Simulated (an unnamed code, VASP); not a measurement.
## CdTe3: VASP beside the unnamed code

```
CELL_PARAMETERS angstrom
-3.13229 3.13229 3.12738
3.13229 -3.13229 3.12738
3.13229 3.13229 -3.12738
ATOMIC_POSITIONS crystal
Cd 0.00000 0.00000 0.00000
Te 0.50000 0.00000 0.50000
Te 0.00000 0.50000 0.50000
Te 0.50000 0.50000 0.00000
```

Alike in both runs: functional PBE; k mesh 5 × 5 × 5; occupations gaussian, width 0.2 eV; no spin polarisation.

The unnamed code relaxed the structure, and its values are those at the end. VASP's run is a single point on that final structure, the one shown.

|  | VASP | unnamed code |
| --- | --- | --- |
| version | VASP 6.6.1 | unnamed code |
| potentials or method | VASP PAW PBE potentials, release 64 (Cd, Te) | scalar-relativistic, plane waves, PAW |
| plane-wave cutoff (eV) | 520 | 420 |
| valence electrons in the cell | 30 | 68 |

```csv
,VASP,unnamed code,unnamed code less VASP
gap on the k mesh at the Fermi level (eV),none,none,-
pressure (GPa),0.2,0.1,-0.03
```

A gap of «none» marks a metal or a gap that the smearing closes. VASP's potentials hold 30 valence electrons a cell and the unnamed code's 68, so a difference there can come from the potentials and not from the codes.

Neither program's run includes spin-orbit coupling.

Run times:

|  | VASP | unnamed code |
| --- | --- | --- |
| wall time | not given | 13 s |
| run on | 1 core | 1 thread |
| processor | Intel Xeon 6975P-C (Granite Rapids) | Intel Xeon 6975P-C (Granite Rapids) |
| launch command | `mpirun -np 1 vasp_std > vasp.out` | `dft run input.yaml --threads 1 --pin off --max-ram 2560MiB --backend cpu --events-out ev --progress --plain --runs-dir out` |

Each run was timed once on a shared host, so it is rough. The unnamed code's time covers its whole relaxation, of 5 steps. The unnamed code was a development build.
